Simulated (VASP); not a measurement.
A run of VASP 6.6.1 is set up as follows.

INCAR

```
ALGO = Normal ; EDIFF = 1E-6
ENCUT = 500 ; GGA = RE
GGA_COMPAT = F ; ISIF = 2
ISMEAR = -1 ; LASPH = T
LCHARG = F ; LREAL = F
LWAVE = F ; NBANDS = 11
NELM = 120 ; PREC = Accurate
SIGMA = 0.1
```

Contents of KPOINTS:

```
k-points
0
Gamma
  12 12 12
```

POSCAR

```
Pd
1.0
    2.6361510041      0.0000000000      0.0000000000
    0.0000000000      2.6361510041      0.0000000000
    0.0000000000      0.0000000000      2.6361510041
Pd
1
Direct
    0.0000000000      0.0000000000      0.0000000000
```

Potentials or basis: VASP PAW PBE potentials, release 64 (Pd).

Command:

```bash
$ cat potpaw_PBE.64/Pd/POTCAR > POTCAR
$ mpirun -np 1 vasp_std > vasp.out
```

Q: Estimate the band gap on the k mesh.

A: Zero (bands 5 and 6 overlap by 1.78 eV).

Q: Estimate the pressure.

A: -0.2 GPa.

Caveat: the PAW data sets were made with another functional, which shifts forces and pressure a little.

The revPBE single point behind this took 11 s (wall time) on one MPI rank of Intel Xeon (Emerald Rapids). The host was shared with other jobs, which can slow a run.
